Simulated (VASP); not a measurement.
A run of VASP 6.6.1:

File POSCAR:

```
Cl
1.0
   12.0000000000      0.0000000000      0.0000000000
    0.0000000000     12.5000000000      0.0000000000
    0.0000000000      0.0000000000     13.0000000000
Cl
2
Direct
    0.4500000000      0.4700000000      0.4227572302
    0.4500000000      0.4700000000      0.5772427698
```

INCAR.step1

```
  PREC = Accurate
  ENCUT = 400
  EDIFF = 1E-5
  ISMEAR = 0
  SIGMA = 0.01
  LREAL = False
  LASPH = True
  NELM = 120
  ALGO = Normal
  ISIF = 2
  LWAVE = True
  LCHARG = False
  GGA = PE
  NBANDS = 14
  GGA_COMPAT = False
  NELMDL = -8
```

INCAR.step2

```
  PREC = Accurate
  ENCUT = 400
  EDIFF = 1E-6
  ISMEAR = 0
  SIGMA = 0.01
  LREAL = False
  LASPH = True
  NELM = 120
  ALGO = Normal
  ISIF = 2
  LWAVE = False
  LCHARG = False
  GGA = B3
  LHFCALC = True
  AEXX = 0.2
  AGGAX = 0.72
  AGGAC = 0.81
  ALDAC = 0.19
  PRECFOCK = Normal
  ISTART = 1
  NBANDS = 14
  GGA_COMPAT = False
```

KPOINTS

```
regular mesh
0
Gamma
  1 1 1
```

Potentials or basis: VASP PAW PBE potentials, release 64 (Cl).

Launch:

```bash
$ cat potpaw_PBE.64/Cl/POTCAR > POTCAR
$ cp INCAR.step1 INCAR
$ mpirun -np 1 vasp_gam > vasp.out
$ cp INCAR.step2 INCAR
$ mpirun -np 1 vasp_gam > vasp.out
```

Hardware: 1 thread of Intel Xeon 8481C, on a shared host.

**Question.** How long does it take, and how much memory?

**Answer.** Wall time 3.7 min on 1 thread of Intel Xeon 8481C, on a shared host, peak memory 1.1 GiB. Counts: k points 1.
